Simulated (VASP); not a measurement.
HfN, 2 atoms in the cell. It takes space group Fm-3m (No. 225, cubic). The conventional cell has a = 4.480 Å, b = 4.480 Å, c = 4.480 Å, α = 90.00°, β = 90.00°, γ = 90.00°. Within 3.0 Å of Hf (site symmetry m-3m) lie 6 N at 2.24 Å. N (site symmetry m-3m) has 6 Hf at 2.24 Å within 3.0 Å. 

| Item | Value |
| --- | --- |
| Program | VASP 6.6.1 |
| Task | single point |
| Functional | r2SCAN |
| Potentials or basis | VASP PAW PBE potentials, release 64 (Hf_pv, N) |
| Cutoff | 520 eV |
| k mesh | 16 × 16 × 16 |
| Occupations | gaussian, width 0.1 eV |
| Spin | no spin polarisation |
| Dipole correction | no |
| Further INCAR settings | ALGO = Normal; EDIFF = 1e-07; NBANDS = 14 |

Potentials or basis: VASP PAW PBE potentials, release 64 (Hf_pv, N).

Command:

```bash
$ cat potpaw_PBE.64/Hf_pv/POTCAR potpaw_PBE.64/N/POTCAR > POTCAR
$ cp INCAR.step1 INCAR
$ mpirun -np 1 vasp_std > vasp.out
$ cp INCAR.step2 INCAR
$ mpirun -np 1 vasp_std > vasp.out
```

Hardware: 1 thread of Intel Xeon 8481C, on a shared host.

Problem. How long does it take, and how much memory?

Solution. Run time: 2.1 min on 1 thread of Intel Xeon 8481C (shared host), peak memory 0.18 GiB. Counts: k points 145.
